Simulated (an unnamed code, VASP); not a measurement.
## Cu in VASP and in the unnamed code

The input INCAR:

```
PREC = Accurate
ENCUT = 520
EDIFF = 1E-6
ISMEAR = 0
SIGMA = 0.15
LREAL = False
LASPH = True
NELM = 100
ALGO = Fast
ISIF = 2
LWAVE = False
LCHARG = False
GGA = PS
NBANDS = 12
```

Contents of KPOINTS:

```
Automatic mesh
0
Gamma
  24 24 24
```

Contents of POSCAR:

```
Cu
1.0
    0.0000000000      1.8438243841      1.6634983593
    1.8438243841      0.0000000000      1.6634983593
    1.8438243841      1.8438243841      0.0000000000
Cu
1
Direct
    0.0000000000      0.0000000000      0.0000000000
```

Input for the unnamed code:

```yaml
crystal:
  lattice:
    - [0.0, 1.8438243841, 1.6634983593]
    - [1.8438243841, 0.0, 1.6634983593]
    - [1.8438243841, 1.8438243841, 0.0]
  atoms:
    - { symbol: Cu, position: [0.0, 0.0, 0.0] }
basis:
  ecutwfc: 520.0
kpoints:
  mp_grid: { grid: [24, 24, 24] }
hamiltonian:
  xc: pbesol
  pseudopotentials: { kind: paw, paw: { folder: soft_1 } }
scf:
  occupations: { method: gaussian, width: 0.15 }
output:
  forces: true
  stress: true
  eigenvalues: true
```

Alike in both runs: task single point; functional PBEsol; k mesh 24 × 24 × 24; occupations gaussian, width 0.15 eV; no spin polarisation.

|  | VASP | unnamed code |
| --- | --- | --- |
| version | VASP 6.6.1 | unnamed code |
| potentials or method | VASP PAW PBE potentials, release 64 (Cu) | scalar-relativistic, plane waves, PAW |
| plane-wave cutoff (eV) | 520 | 520 |
| valence electrons in the cell | 11 | 19 |

The unnamed code gave:

```
gap on the k mesh at the Fermi level (eV)                     : none
pressure (GPa)                                                : 0.3
traceless stress, the component that is largest in VASP (GPa) : 2.60
```

Task: Which values does VASP return?

Result: gap on the k mesh at the Fermi level (eV): none; pressure (GPa): 1.1; traceless stress, the component that is largest in VASP (GPa): 2.58.

VASP's potentials were made for PBE, not for PBEsol, and the unnamed code warns of the same on its side. A gap of «none» marks a metal or a gap that the smearing closes. With one functional, cell and mesh, what is left measures potentials, basis and numerics. VASP's potentials hold 11 valence electrons a cell and the unnamed code's 19, so a difference there can come from the potentials and not from the codes.

Time and hardware:

|  | VASP | unnamed code |
| --- | --- | --- |
| wall time | not given | 23 s |
| run on | 1 core | 1 thread |
| processor | Intel Xeon 8259CL | Arm Neoverse N1 |
| launch command | `mpirun -np 1 vasp_std > vasp.out` | `dft run input.yaml --threads 1 --pin off --max-ram 2048MiB --backend cpu --events-out ev --progress --plain --runs-dir out` |

Each time is that of a single run on a host shared with other jobs, which can slow it. A time includes anything else that the run computed. The unnamed code was a development build.
